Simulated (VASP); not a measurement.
# ZnO (P4_2/mnm) in VASP: single point with LDA

Aim: the single point of ZnO with LDA.

Everything below comes from runs of VASP 6.6.1. Logs are shortened: lines on timing, memory, paths and dates and some standing lists are left out, and cuts for length are marked.

### Step 1. The cell of the first run

The structure is tetragonal, space group P4_2/mnm (No. 136). The conventional cell has a = 5.440 Å, b = 5.440 Å, c = 3.204 Å, α = 90.00°, β = 90.00°, γ = 90.00°. Zn (site symmetry m2m) has 4 O at 1.91 to 1.98 Å within 2.5 Å. O (site symmetry m2m) has 4 Zn at 1.91 to 1.98 Å within 2.5 Å.

### Step 2. Single point, LDA

INCAR reads:

```
PREC = Accurate
ENCUT = 600
EDIFF = 1E-6
ISMEAR = 0
SIGMA = 0.02
LREAL = False
LASPH = True
NELM = 120
ALGO = Normal
ISIF = 2
LWAVE = False
LCHARG = False
NBANDS = 46
GGA_COMPAT = False
```

KPOINTS reads:

```
Automatic mesh
0
Gamma
  6 6 8
```

POSCAR reads:

```
ZnO
1.0
    5.4400354628      0.0000000000      0.0000000000
    0.0000000000      5.4400354628      0.0000000000
    0.0000000000      0.0000000000      3.2041051880
Zn O
4 4
Direct
    0.1822041951      0.1822041951      0.5000000000
    0.8177958049      0.8177958049      0.5000000000
    0.6822041951      0.3177958049      0.0000000000
    0.3177958049      0.6822041951      0.0000000000
    0.8179014246      0.1820985754      0.5000000000
    0.1820985754      0.8179014246      0.5000000000
    0.6820985754      0.6820985754      0.0000000000
    0.3179014246      0.3179014246      0.0000000000
```

Potentials or basis: VASP PAW LDA potentials, release 64 (Zn, O).

On the command line:

```sh
> cat potpaw_LDA.64/Zn/POTCAR potpaw_LDA.64/O/POTCAR > POTCAR
> mpirun -np 1 vasp_std > vasp.out
```

OUTCAR:

```text
PREC = Accurate
   ENCUT = 600
   EDIFF = 1E-6
   ISMEAR = 0
   LREAL = False
   LASPH = True
   NELM = 120
   ISIF = 2

 ion  position               nearest neighbor table
   1  0.182  0.182  0.500-   8 1.91   8 1.91   5 1.98   6 1.98   2 2.80
   2  0.818  0.818  0.500-   7 1.91   7 1.91   5 1.98   6 1.98   1 2.80
   3  0.682  0.318  0.000-   5 1.91   5 1.91   8 1.98   7 1.98   4 2.80
   4  0.318  0.682  0.000-   6 1.91   6 1.91   8 1.98   7 1.98   3 2.80
   5  0.818  0.182  0.500-   3 1.91   3 1.91   1 1.98   2 1.98
   6  0.182  0.818  0.500-   4 1.91   4 1.91   1 1.98   2 1.98
   7  0.682  0.682  0.000-   2 1.91   2 1.91   4 1.98   3 1.98
   8  0.318  0.318  0.000-   1 1.91   1 1.91   4 1.98   3 1.98

  LATTYP: Found a simple tetragonal cell.
 ALAT       =     5.4400354628
 C/A-ratio  =     0.5889860847

  Lattice vectors:

 A1 = (   5.4400354628,   0.0000000000,   0.0000000000)
 A2 = (   0.0000000000,   5.4400354628,   0.0000000000)
 A3 = (   0.0000000000,   0.0000000000,   3.2041051880)

Analysis of symmetry for initial positions (statically):
=====================================================================
 Subroutine PRICEL returns:
 Original cell was already a primitive cell.

 Routine SETGRP: Setting up the symmetry group for a
 simple tetragonal supercell.

 Subroutine GETGRP returns: Found 16 space group operations
 (whereof  8 operations were pure point group operations)
 out of a pool of 16 trial point group operations.

The static configuration has the point symmetry D_2h.
 The point group associated with its full space group is D_4h.

Analysis of symmetry for dynamics (positions and initial velocities):
=====================================================================
 Subroutine PRICEL returns:
 Original cell was already a primitive cell.

 Routine SETGRP: Setting up the symmetry group for a
 simple tetragonal supercell.

 Subroutine GETGRP returns: Found 16 space group operations
 (whereof  8 operations were pure point group operations)
 out of a pool of 16 trial point group operations.

The dynamic configuration has the point symmetry D_2h.
 The point group associated with its full space group is D_4h.

 Subroutine INISYM returns: Found 16 space group operations
 (whereof  8 operations are pure point group operations),
 and found     1 'primitive' translations

----------------------------------------------------------------------------------------

                                     Primitive cell

  volume of cell :      94.8222

  direct lattice vectors                    reciprocal lattice vectors
[... 109 lines left out ...]
   PSTRESS=    0.0 pullay stress
   NELECT =      72.0000    total number of electrons
   NUPDOWN=      -1.0000    fix difference up-down
   EMIN   =  10.00;   EMAX   =-10.00  energy-range for DOS
   EFERMI =   0.00;   METHOD = LEGACY
   ISMEAR =     0;   SIGMA  =   0.02  broadening in eV -4-tet -1-fermi 0-gaus
   EFERMI_NEDOS =   21; number of points for ismear=-14 and -15
   IALGO  =     38    algorithm
   IMIX   =      4    mixing-type and parameters
     AMIX     =   0.40;   BMIX     =  1.00
     AMIX_MAG =   1.60;   BMIX_MAG =  1.00
  volume/ion in A,a.u.               =      11.85        79.99
  Fermi-wavevector in a.u.,A,eV,Ry     =   1.493536  2.822373 30.349818  2.230649
  Thomas-Fermi vector in A             =   2.605924
   LORBIT       =      0    0 simple, 1 ext, 2 COOP (PROOUT), +10 PAW based schemes
   GGA     = CA    functional components
   LHFCALC =     F    Hartree Fock is set to
   AEXX    =    0.0000 exact exchange contribution
   IVDW    =     0    specifies the selected vdW correction
   LEPSILON=     F    determine dielectric tensor
   LRPA    =     F    only Hartree local field effects (RPA)
 non-spin polarized calculation
 Gauss-broadening in eV      SIGMA  =   0.02
  energy-cutoff  :      600.00
  volume of cell :       94.82
 maximum number of plane-waves:      3184
 NGX is ok and might be reduce to    48

 number of electron      72.0000035 magnetization

 Free energy of the ion-electron system (eV)
  ---------------------------------------------------
  ext. energy  EPLUGINS =         0.00000000
  ---------------------------------------------------
  free energy    TOTEN  =       -42.02575717 eV

  energy without entropy =      -42.02575717  energy(sigma->0) =      -42.02575717

 E-fermi :   1.2586     XC(G=0): -11.4181

 val. band max:        1.1010121637   @ k =   0.0000   0.0000   0.0000
 cond. band min:       1.8904747575   @ k =   0.0000   0.0000   0.0000
 fundamental gap:      0.7894625938
 Fermi energy:         1.2585865700

 k-point     1 :       0.0000    0.0000    0.0000
  band No.  band energies     occupation
      1     -17.1288      2.00000
      2     -16.3001      2.00000
      3     -16.3001      2.00000
      4     -16.1940      2.00000
      5      -5.6901      2.00000
      6      -5.3834      2.00000
[... 1165 lines left out ...]
     45      10.7185      0.00000
     46      10.7185      0.00000

 [... further k-points ...]

------------------------ aborting loop because EDIFF is reached ----------------------------------------

  FORCE on cell =-STRESS in cart. coord.  units (eV):
  Direction    XX          YY          ZZ          XY          YZ          ZX
  --------------------------------------------------------------------------------------
  -------------------------------------------------------------------------------------
  Total        0.5383365      0.5383365      0.7084258      0.0000000      0.0000000      0.0000000
  in kB        9.0960784      9.0960784     11.9700160      0.0000000      0.0000000      0.0000000
  external PRESSURE =      10.0540576 kB  Pullay stress =       0.0000000 kB

 VOLUME and BASIS-vectors are now :
 -----------------------------------------------------------------------------
  energy-cutoff  :      600.00
  volume of cell :       94.82
      direct lattice vectors                 reciprocal lattice vectors
     5.440035463  0.000000000  0.000000000     0.183822331  0.000000000  0.000000000
     0.000000000  5.440035463  0.000000000     0.000000000  0.183822331  0.000000000
     0.000000000  0.000000000  3.204105188     0.000000000  0.000000000  0.312099616

 POSITION                                       TOTAL-FORCE (eV/Angst)
 -----------------------------------------------------------------------------------
      0.99120      0.99120      1.60205         0.000738      0.000738     -0.000000
      4.44884      4.44884      1.60205        -0.000738     -0.000738     -0.000000
      3.71122      1.72882      0.00000         0.000738     -0.000738     -0.000000
      1.72882      3.71122      0.00000        -0.000738      0.000738     -0.000000
      4.44941      0.99062      1.60205        -0.000615      0.000615     -0.000000
      0.99062      4.44941      1.60205         0.000615     -0.000615      0.000000
      3.71064      3.71064      0.00000         0.000615      0.000615     -0.000000
      1.72940      1.72940      0.00000        -0.000615     -0.000615      0.000000
 -----------------------------------------------------------------------------------
    total drift:                                0.000000      0.000000     -0.000000

  FREE ENERGIE OF THE ION-ELECTRON SYSTEM (eV)
  ---------------------------------------------------
  free  energy   TOTEN  =       -42.0257571748 eV

  energy  without entropy=      -42.0257571748  energy(sigma->0) =      -42.02575717
```

OSZICAR:

```text
N       E                     dE             d eps       ncg     rms          rms(c)
DAV:   1     0.806555572135E+03    0.80656E+03   -0.37883E+04  4608   0.251E+03
DAV:   2     0.841297124920E+02   -0.72243E+03   -0.68334E+03  4600   0.580E+02
DAV:   3    -0.413741480205E+02   -0.12550E+03   -0.12299E+03  4952   0.214E+02
DAV:   4    -0.482803091222E+02   -0.69062E+01   -0.68604E+01  5378   0.525E+01
DAV:   5    -0.483467233406E+02   -0.66414E-01   -0.66391E-01  4926   0.542E+00    0.223E+01
DAV:   6    -0.417902272520E+02    0.65565E+01   -0.17937E+01  7466   0.694E+01    0.141E+01
DAV:   7    -0.421612996474E+02   -0.37107E+00   -0.59483E+00  4778   0.189E+01    0.831E+00
DAV:   8    -0.421724165409E+02   -0.11117E-01   -0.17730E+00  6026   0.944E+00    0.278E+00
DAV:   9    -0.420176502058E+02    0.15477E+00   -0.40232E-01  6934   0.896E+00    0.569E-01
DAV:  10    -0.420260233169E+02   -0.83731E-02   -0.13585E-01  4870   0.202E+00    0.168E-01
DAV:  11    -0.420257814286E+02    0.24189E-03   -0.27016E-03  5554   0.478E-01    0.474E-02
DAV:  12    -0.420257652814E+02    0.16147E-04   -0.33496E-04  5670   0.404E-01    0.260E-02
DAV:  13    -0.420257669061E+02   -0.16247E-05   -0.10643E-04  6552   0.106E-01    0.262E-02
DAV:  14    -0.420257579903E+02    0.89157E-05   -0.20953E-05  5642   0.380E-02    0.999E-03
DAV:  15    -0.420257571748E+02    0.81555E-06   -0.52840E-06  4566   0.166E-02
   1 F= -.42025757E+02 E0= -.42025757E+02  d E =-.431087E-31
```

It took 9.3 min on 1 thread of Oxide Virtual Turin-like, shared host; peak memory 0.28 GiB.

What came out:

| Item | Value |
| --- | --- |
| Free energy | -42.0258 eV |
| Pressure | 1.0 GPa |
| Band gap on the k mesh | 0.79 eV |

Stress tensor (GPa, compression positive):
```
0.91 0.00 0.00
0.00 0.91 0.00
0.00 0.00 1.20
```

Caveat: semilocal functionals underestimate gaps, and a narrow one can read as zero.
